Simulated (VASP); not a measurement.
Here is a VASP 6.6.1 calculation.

The input INCAR:

```
SYSTEM = CoSi2
PREC = Accurate
ENCUT = 520
EDIFF = 1E-6
ISMEAR = 0
SIGMA = 0.1
LREAL = Auto
LASPH = .TRUE.
NELM = 80
ALGO = Normal
ISIF = 2
LWAVE = .FALSE.
LCHARG = .FALSE.
LDIPOL = .TRUE.
IDIPOL = 3
DIPOL = 0.5 0.5 0.500
GGA = PE
IVDW = 12
NBANDS = 86
```

Contents of KPOINTS:

```
regular mesh
0
G
  3 3 1
  0 0 0
```

Contents of POSCAR:

```
CoSi2
1.0
    7.5013146836      0.0000000000      0.0000000000
   -3.7506573418      6.4963290778      0.0000000000
    0.0000000000      0.0000000000     20.5935983437
Si Co
16 8
Direct
    0.5000000000      0.5000000000      0.3884702356
    0.5000000000      0.0000000000      0.3884702356
    0.0000000000      0.5000000000      0.3884702356
    0.0000000000      0.0000000000      0.3884702356
    0.6666666667      0.3333333333      0.4628234119
    0.6666666667      0.8333333333      0.4628234119
    0.1666666667      0.3333333333      0.4628234119
    0.1666666667      0.8333333333      0.4628234119
    0.8333333333      0.6666666667      0.5355748394
    0.8333333333      0.1666666667      0.5355748394
    0.3333333333      0.6666666667      0.5355748394
    0.3333333333      0.1666666667      0.5355748394
    0.0000000000      0.5000000000      0.6100579954
    0.0000000000      0.0000000000      0.6100579954
    0.5000000000      0.5000000000      0.6100579954
    0.5000000000      0.0000000000      0.6100579954
    0.3333333333      0.1666666667      0.4256468237
    0.3333333333      0.6666666667      0.4256468237
    0.8333333333      0.1666666667      0.4256468237
    0.8333333333      0.6666666667      0.4256468237
    0.6666666667      0.3333333333      0.5759631749
    0.6666666667      0.8333333333      0.5759631749
    0.1666666667      0.3333333333      0.5759631749
    0.1666666667      0.8333333333      0.5759631749
```

Potentials or basis: VASP PAW PBE potentials, release 64 (Si, Co).

Launch:

```sh
$ cat potpaw_PBE.64/Si/POTCAR potpaw_PBE.64/Co/POTCAR > POTCAR
$ mpirun -np 1 vasp_std > vasp.out
```

**Question.** Predict the dispersion energy per atom.

**Answer.** -0.298 eV.

**Question.** Predict the largest force.

**Answer.** 0.679 eV/Å.

Forces in eV/Å, atoms in the order of the input:
```
Si   0.000  0.000  0.305
Si   0.000  0.000  0.305
Si   0.000  0.000  0.305
Si   0.000  0.000  0.305
Si   0.000  0.000  0.364
Si   0.000  0.000  0.364
Si   0.000  0.000  0.364
Si   0.000  0.000  0.364
Si   0.000  0.000  0.019
Si   0.000  0.000  0.019
Si   0.000  0.000  0.019
Si   0.000  0.000  0.019
Si   0.000  0.000 -0.003
Si   0.000  0.000 -0.003
Si   0.000  0.000 -0.003
Si   0.000  0.000 -0.003
Co   0.000  0.000 -0.679
Co   0.000  0.000 -0.679
Co   0.000  0.000 -0.679
Co   0.000  0.000 -0.679
Co   0.000  0.000 -0.006
Co   0.000  0.000 -0.006
Co   0.000  0.000 -0.006
Co   0.000  0.000 -0.006
```

Caveat: the run has no spin polarisation. Spin polarisation is off, so any magnetic state and its effect on volume and gap are missing.

The PBE+D3(BJ) single point behind this (24 atoms in its input) took 22 min on one MPI rank of Intel Xeon Platinum 8488C (Sapphire Rapids). The host was shared with other jobs.
